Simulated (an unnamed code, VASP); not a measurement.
## One calculation of Sb, two programs

The input INCAR:

```
ALGO = Normal ; EDIFF = 1E-6
EDIFFG = -0.01 ; ENCUT = 600
GGA = PS ; IBRION = 2
ISIF = 3 ; ISMEAR = 0
LASPH = True ; LCHARG = False
LREAL = False ; LWAVE = False
NELM = 80 ; NSW = 100
PREC = Accurate ; SIGMA = 0.1
```

Contents of KPOINTS:

```
k-points
0
Gamma
  6 6 6
```

The input POSCAR:

```
Sb
1.0
    5.9871768820      0.0000000000      0.0000000000
    0.0000000000      5.9871768820      0.0000000000
    0.0000000000      0.0000000000      5.9871768820
Sb
8
Direct
    0.5000000000      0.5000000000      0.5000000000
    0.0000000000      0.0000000000      0.0000000000
    0.2500000000      0.0000000000      0.5000000000
    0.5000000000      0.2500000000      0.0000000000
    0.5000000000      0.7500000000      0.0000000000
    0.7500000000      0.0000000000      0.5000000000
    0.0000000000      0.5000000000      0.7500000000
    0.0000000000      0.5000000000      0.2500000000
```

Input for the unnamed code:

```yaml
crystal:
  lattice:
    - [5.987176882, 0.0, 0.0]
    - [0.0, 5.987176882, 0.0]
    - [0.0, 0.0, 5.987176882]
  atoms:
    - { symbol: Sb, position: [0.5, 0.5, 0.5] }
    - { symbol: Sb, position: [0.0, 0.0, 0.0] }
    - { symbol: Sb, position: [0.25, 0.0, 0.5] }
    - { symbol: Sb, position: [0.5, 0.25, 0.0] }
    - { symbol: Sb, position: [0.5, 0.75, 0.0] }
    - { symbol: Sb, position: [0.75, 0.0, 0.5] }
    - { symbol: Sb, position: [0.0, 0.5, 0.75] }
    - { symbol: Sb, position: [0.0, 0.5, 0.25] }
basis:
  ecutwfc: 420
kpoints:
  mp_grid: { grid: [6, 6, 6] }
hamiltonian:
  xc: pbesol
scf:
  occupations: { method: gaussian, width: 0.1 }
output:
  forces: true
  stress: true
  eigenvalues: true
relax:
  adjacent_minimum: "off"
  f_tol: 0.01
  max_steps: 80
  cell: { stress_tol: 0.05 }
```

Alike in both runs: task relaxation of cell and atoms; functional PBEsol; k mesh 6 × 6 × 6; occupations gaussian, width 0.1 eV; no spin polarisation.

```csv
,VASP,unnamed code
version,VASP 6.6.1,unnamed code
potentials or method,"VASP PAW PBE potentials, release 64 (Sb)","scalar-relativistic, plane waves, PAW"
plane-wave cutoff (eV),600,420
valence electrons in the cell,40,120
```

```csv
,VASP,unnamed code,unnamed code less VASP
"gap on the k mesh at the Fermi level, each at its own relaxed structure (eV)",none,none,-
relaxed volume (Å³/atom),26.59,26.59,-0.001
relaxed length of the cell vector where the two differ most in proportion (Å),5.969,5.969,-0.0001
```

VASP's potentials were made for PBE, not for PBEsol. A gap of «none» marks a metal or a gap that the smearing closes. VASP's potentials hold 40 valence electrons a cell and the unnamed code's 120, so a difference there can come from the potentials and not from the codes.

Neither program's run includes spin-orbit coupling.
